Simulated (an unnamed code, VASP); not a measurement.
# One calculation of Li4ScIn2, two programs

INCAR

```
SYSTEM = Li4ScIn2
PREC = Accurate
ENCUT = 600
EDIFF = 1E-6
ISMEAR = -1
SIGMA = 0.0657
LREAL = .False.
LASPH = .True.
NELM = 80
ALGO = Normal
ISIF = 3
LWAVE = .False.
LCHARG = .False.
GGA = PS
IBRION = 2
NSW = 60
EDIFFG = -0.01
```

File KPOINTS:

```
Automatic mesh
0
Gamma
  5 5 5
  0 0 0
```

POSCAR

```
Li4ScIn2
1.0
    4.8493000000      0.0000000000      0.0000000000
   -2.4246500000      4.1996240000      0.0000000000
   -2.4246500000      1.3998750000      6.6391470000
In Sc Li
2 1 4
Direct
    0.4069500000      0.5930500000      0.2208500000
    0.2664500000      0.7335500000      0.7993500000
    0.1244000000      0.8756000000      0.3732000000
    0.8360000000      0.1640000000      0.5080000000
    0.7006000000      0.2994000000      0.1018000000
    0.9967000000      0.0033000000      0.9901000000
    0.5410000000      0.4590000000      0.6230000000
```

Input for the unnamed code:

```yaml
crystal:
  lattice:
    - [4.8493, 0.0, 0.0]
    - [-2.42465, 4.199624, 0.0]
    - [-2.42465, 1.399875, 6.639147]
  atoms:
    - { symbol: In, position: [0.40695, 0.59305, 0.22085] }
    - { symbol: In, position: [0.26645, 0.73355, 0.79935] }
    - { symbol: Sc, position: [0.1244, 0.8756, 0.3732] }
    - { symbol: Li, position: [0.836, 0.164, 0.508] }
    - { symbol: Li, position: [0.7006, 0.2994, 0.1018] }
    - { symbol: Li, position: [0.9967, 0.0033, 0.9901] }
    - { symbol: Li, position: [0.541, 0.459, 0.623] }
  symmetry: { tolerance: 0.0003 }
kpoints:
  mp_grid: { grid: [5, 5, 5], shift: [0, 0, 0] }
magnetization:
  spin_polarized: false
scf:
  occupations: { method: fermi_dirac, width: 0.0657 }
  initial_density: { chi_scale: 0.3 }
hamiltonian:
  pseudopotentials: { kind: paw }
  xc: pbesol
basis:
  ecutwfc: 420
output:
  forces: true
  stress: true
  eigenvalues: true
  write_density: true
  write_potential: true
  elf: true
  volumetric_format: npy
relax:
  max_steps: 40
  cell: {}
```

Alike in both runs: task relaxation of cell and atoms; functional PBEsol; k mesh 5 × 5 × 5; occupations fermi-dirac, width 0.0657 eV; no spin polarisation.

```csv
,VASP,unnamed code
version,VASP 6.6.1,unnamed code
potentials or method,"VASP PAW PBE potentials, release 64 (In_d, Sc_sv, Li_sv)",PAW plane waves
plane-wave cutoff (eV),600,420
valence electrons in the cell,49,49
```

```tsv
	VASP	unnamed code	unnamed code less VASP
gap on the k mesh at the Fermi level, each at its own relaxed structure (eV)	none	none	-
relaxed volume (Å³/atom)	19.11	19.14	+0.028
relaxed length of the cell vector where the two differ most in proportion (Å)	4.782	4.786	+0.0035
```

VASP's potentials were made for PBE, not for PBEsol. A gap of «none» marks a metal or a gap that the smearing closes. The unnamed code's warnings: structure snapped to symmetry.

Noted on VASP's run: the cutoff is under 1.25 times that of the potentials, so the pressure is a little rough.

Time and hardware:

|  | unnamed code | VASP |
| --- | --- | --- |
| wall time | 63 s | not given |
| run on | 1 thread | 1 core |
| processor | Arm Neoverse V2 | Intel Xeon 8259CL |
| launch command | `dft run input.yaml --threads 1 --pin off --max-ram 2560MiB --backend cpu --events-out ev --progress --plain --runs-dir out` | `mpirun -np 1 vasp_std > vasp.out` |

Each run was timed once on a shared host, so it is rough. The unnamed code's time covers its whole relaxation, of 7 steps. The unnamed code was a development build. These times show the scale of the cost.
